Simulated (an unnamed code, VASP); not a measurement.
## Two plane-wave programs on EuNbTe4

```xyz
6
Lattice="0.0000 4.5156 4.5156 4.5156 0.0000 4.5156 4.5156 4.5156 0.0000" Properties=species:S:1:pos:R:3 pbc="T T T"
Eu    6.7734    6.7734    6.7734
Nb    0.0000    0.0000    0.0000
Te    5.6495    5.6495    3.3818
Te    3.3818    5.6495    5.6495
Te    3.3818    3.3818    3.3818
Te    5.6495    3.3818    5.6495
```

Change from the starting cell: species swapped into the LuInCo4 type (F-43m, No. 216).

Alike in both runs: functional PBE; k mesh 8 × 8 × 8; occupations gaussian, width 0.1 eV; collinear spin.

The unnamed code relaxed the structure, and its values are those at the end. VASP's run is a single point on that final structure, the one shown.

```csv
,VASP,unnamed code
version,VASP 6.6.1,unnamed code
potentials or method,"VASP PAW PBE potentials, release 64 (Eu, Nb_sv, Te)","scalar-relativistic, plane waves, PAW"
plane-wave cutoff (eV),520,420
valence electrons in the cell,54,94
```

|  | VASP | unnamed code | unnamed code less VASP |
| --- | --- | --- | --- |
| gap on the k mesh at the Fermi level (eV) | none | none | - |
| pressure (GPa) | -0.1 | 0.0 | +0.12 |
| net moment per atom (μB) | 1.86 | 1.86 | +0.001 |
| size of the moment on the site where the two differ most (μB) | 2.49 | 3.24 | +0.751 |

Site moments also hang on the region over which each program counts them. A gap of «none» marks a metal or a gap that the smearing closes. VASP's potentials hold 54 valence electrons a cell and the unnamed code's 94, so a difference there can come from the potentials and not from the codes. The unnamed code's warnings: given moment on shells.

Neither program's run includes spin-orbit coupling.

Time and hardware:

- unnamed code: 5.1 min of wall time on 1 thread of an Intel Xeon 6975P-C (Granite Rapids), started by `dft run input.yaml --threads 1 --pin off --max-ram 2560MiB --backend cpu --events-out ev --progress --plain --runs-dir out`.

Each time is that of a single run on a shared host, so it is rough. The unnamed code's time covers its whole relaxation, of 5 steps. The unnamed code was a development build.
